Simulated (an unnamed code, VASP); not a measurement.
# One calculation of SiO2, two programs

```
CELL_PARAMETERS angstrom
6.34548 -0.16931 0.15828
-0.16931 6.47418 -0.26222
0.15828 -0.26222 6.32801
ATOMIC_POSITIONS crystal
Si 0.52636 0.49572 0.91784
Si 0.18368 0.18058 0.77486
Si 0.28353 0.75859 0.23822
Si 0.86970 0.27815 0.05001
Si 0.93309 0.02905 0.39611
Si 0.30787 0.73903 0.61609
O 0.42612 0.58206 0.10949
O 0.81397 0.18251 0.25655
O 0.21807 0.57375 0.44871
O 0.38940 0.92490 0.40585
O 0.13055 0.25039 0.06472
O 0.39554 0.30587 0.73715
O 0.01998 0.80361 0.21014
O 0.88948 0.86530 0.54636
O 0.76792 0.40943 0.89032
O 0.26217 0.93456 0.77761
O 0.49738 0.67472 0.76363
O 0.04158 0.20783 0.59359
```

Alike in both runs: task single point; functional PBE; k mesh 3 × 3 × 3; occupations fermi-dirac, width 0.293 eV; no spin polarisation.

|  | VASP | unnamed code |
| --- | --- | --- |
| version | VASP 6.6.1 | unnamed code |
| potentials or method | VASP PAW PBE potentials, release 64 (Si, O) | scalar-relativistic, plane waves, PAW |
| plane-wave cutoff (eV) | 520 | 420 |
| valence electrons in the cell | 96 | 96 |

|  | VASP | unnamed code | unnamed code less VASP |
| --- | --- | --- | --- |
| gap on the k mesh at the Fermi level (eV) | 0.66 | 0.67 | +0.011 |
| least direct gap on the mesh (eV) | 0.67 | 0.68 | +0.011 |
| rms of the force components (eV/Å) | 3.114 | 3.116 | +0.0018 |

Atom by atom the forces differ by 0.062 eV/Å (rms over components).

Run times:

- unnamed code: 35 s of wall time on 2 threads of an Intel Xeon at 2.5 GHz (Skylake/Cascade Lake), started by `dft run input.yaml --threads 2 --pin off --max-ram 5120MiB --backend cpu --events-out ev --progress --plain --runs-dir out`.

Each run was timed once on a host shared with other jobs, which can slow it. A time includes anything else that the run computed. The unnamed code was a development build.
